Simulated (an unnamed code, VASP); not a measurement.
**One calculation of Al2O3, two programs**

```
Al O
1.0
     2.88432    0.00000    0.00000
    -1.44216    2.49790    0.00000
     0.00000    0.00000    9.33675
Al O
2 3
Direct
  0.01864 0.03507 0.14941
  0.00577 0.00709 0.85268
  0.35048 0.67298 0.22088
  0.66416 0.34623 0.00178
  0.33248 0.64903 0.77342
```

Alike in both runs: task single point; functional LDA; k mesh 3 × 3 × 1; no spin polarisation.

|  | VASP | unnamed code |
| --- | --- | --- |
| version | VASP 6.6.1 | unnamed code |
| potentials or method | VASP PAW LDA potentials, release 64 (Al, O), cutoff 520 eV | plane waves, PAW |
| occupations | gaussian, width 0.01 eV | fixed |
| valence electrons in the cell | 24 | 24 |

```csv
,VASP,unnamed code,unnamed code less VASP
pressure (GPa),-6.5,-7.1,-0.58
"traceless stress, the component that is largest in VASP (GPa)",-3.57,-3.61,-0.043
rms of the force components (eV/Å),0.801,0.788,-0.0127
```

LDA's correlation is that of Perdew and Zunger in VASP and of Perdew and Wang (1992) in the unnamed code. Atom by atom the forces differ by 0.026 eV/Å (rms over components). The unnamed code's warnings: stress scf threshold loose.

The k mesh is coarse, so the values compare programs but aren't converged.
